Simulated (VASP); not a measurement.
Input of a VASP 6.6.1 run:

File POSCAR:

```
MnPb3O8
1.0
    4.9568000000      0.0000000000      0.0000000000
    0.0000000000      4.9568000000      0.0000000000
    0.0000000000      0.0000000000      6.7732000000
Pb Mn O
3 1 8
Direct
    0.0000000000      0.0000000000      0.0000000000
    0.5000000000      0.5000000000      0.2500000000
    0.5000000000      0.5000000000      0.7500000000
    0.0000000000      0.0000000000      0.5000000000
    0.3090000000      0.3090000000      0.0000000000
    0.3090000000      0.3090000000      0.5000000000
    0.1910000000      0.8090000000      0.2500000000
    0.1910000000      0.8090000000      0.7500000000
    0.6910000000      0.6910000000      0.0000000000
    0.6910000000      0.6910000000      0.5000000000
    0.8090000000      0.1910000000      0.2500000000
    0.8090000000      0.1910000000      0.7500000000
```

Contents of INCAR.step1:

```
ALGO     = Normal         # electronic algorithm
EDIFF    = 1E-4           # SCF threshold, eV
ENCUT    = 520            # plane-wave cutoff, eV
GGA      = PE             # functional
ISMEAR   = 0              # smearing method
ISPIN    = 2              # spin polarisation
LASPH    = True           # aspherical terms in the spheres
LCHARG   = False          # write CHGCAR
LMAXMIX  = 4              # l up to which the mixer works
LREAL    = False          # projectors in reciprocal space
LWAVE    = True           # write WAVECAR
MAGMOM   = 0 0 0 4.5 0 0 0 0 0 0 0 0 # initial moments
NBANDS   = 68             # bands
NELM     = 150            # most SCF steps
PREC     = Accurate       # precision mode
SIGMA    = 0.05           # smearing width, eV
```

INCAR.step2

```
ALGO     = Normal         # electronic algorithm
EDIFF    = 1E-6           # SCF threshold, eV
ENCUT    = 520            # plane-wave cutoff, eV
ISIF     = 2              # what is computed and relaxed
ISMEAR   = 0              # smearing method
ISPIN    = 2              # spin polarisation
ISTART   = 1            
LASPH    = True           # aspherical terms in the spheres
LCHARG   = False          # write CHGCAR
LMAXMIX  = 4              # l up to which the mixer works
LMIXTAU  = True         
LORBIT   = 11             # projections on sites
LREAL    = False          # projectors in reciprocal space
LWAVE    = False          # write WAVECAR
MAGMOM   = 0 0 0 4.5 0 0 0 0 0 0 0 0 # initial moments
METAGGA  = R2SCAN         # meta-GGA
NBANDS   = 68             # bands
NELM     = 150            # most SCF steps
PREC     = Accurate       # precision mode
SIGMA    = 0.05           # smearing width, eV
```

Contents of KPOINTS:

```
k-points
0
Gamma
  3 3 2
```

Potentials or basis: VASP PAW PBE potentials, release 64 (Pb_d, Mn_pv, O).

Command:

```console
$ cat potpaw_PBE.64/Pb_d/POTCAR potpaw_PBE.64/Mn_pv/POTCAR potpaw_PBE.64/O/POTCAR > POTCAR
$ cp INCAR.step1 INCAR
$ mpirun -np 1 vasp_std > vasp.out
$ cp INCAR.step2 INCAR
$ mpirun -np 1 vasp_std > vasp.out
```

Question: What does it give for the site moments?

Answer: Pb -0.01; Mn -3.56; O +0.02, +0.09 (each value once) μB.

Question: Estimate the largest force.

Answer: 2.194 eV/Å.

Question: Predict the net moment.

Answer: -3.06 μB per cell.

Forces in eV/Å, atoms in the order of the input:
```
Pb   0.000  0.000  0.000
Pb   0.000  0.000  0.370
Pb   0.000  0.000 -0.370
Mn   0.000  0.000  0.000
O   -0.103 -0.103  0.000
O   -1.551 -1.551  0.000
O   -0.835  0.835  1.610
O   -0.835  0.835 -1.610
O    0.103  0.103  0.000
O    1.551  1.551  0.000
O    0.835 -0.835  1.610
O    0.835 -0.835 -1.610
```

Caveat: the k points lie up to 0.46 Å⁻¹ apart; the PAW data sets were made with another functional, which shifts forces and pressure a little.

Run time: the r2SCAN single point behind this (12 atoms in its input) took 17 min on one MPI rank of Intel Xeon 8259CL. The host was shared with other jobs, which can slow a run.
